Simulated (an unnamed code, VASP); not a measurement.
# One calculation of Mo3H, two programs

```
H Mo
1.0
     3.90159    0.00000    0.00000
     0.00000    3.90159    0.00000
     0.00000    0.00000    3.90159
H Mo
1 3
Cartesian
  0.0000 0.0000 0.0000
  0.0000 1.9508 1.9508
  1.9508 0.0000 1.9508
  1.9508 1.9508 0.0000
```

Change from the starting cell: species swapped into the TbGa3 type (Pm-3m, No. 221).

Alike in both runs: task relaxation of cell and atoms; functional PBE; k mesh 5 × 5 × 5; occupations gaussian, width 0.2 eV; no spin polarisation.

|  | VASP | unnamed code |
| --- | --- | --- |
| version | VASP 6.6.1 | unnamed code |
| potentials or method | VASP PAW PBE potentials, release 64 (H, Mo_sv) | scalar-relativistic, plane waves, PAW |
| plane-wave cutoff (eV) | 600 | 420 |
| valence electrons in the cell | 43 | 43 |

|  | VASP | unnamed code | unnamed code less VASP |
| --- | --- | --- | --- |
| gap on the k mesh at the Fermi level, each at its own relaxed structure (eV) | none | none | - |
| relaxed volume (Å³/atom) | 13.73 | 13.68 | -0.049 |
| relaxed length of the cell vector where the two differ most in proportion (Å) | 3.801 | 3.796 | -0.0045 |

A gap of «none» marks a metal or a gap that the smearing closes.

How long it took:

|  | VASP | unnamed code |
| --- | --- | --- |
| wall time | not given | 5.2 s |
| run on | 1 core | 1 thread |
| processor | Intel Xeon 6975P-C (Granite Rapids) | Arm Neoverse V2 |
| launch command | `mpirun -np 1 vasp_std > vasp.out` | `dft run input.yaml --threads 1 --pin off --max-ram 2560MiB --backend cpu --events-out ev --progress --plain --runs-dir out` |

Each run was timed once on a shared host, so it is rough. The unnamed code's time covers its whole relaxation, of 5 steps. The unnamed code was a development build.
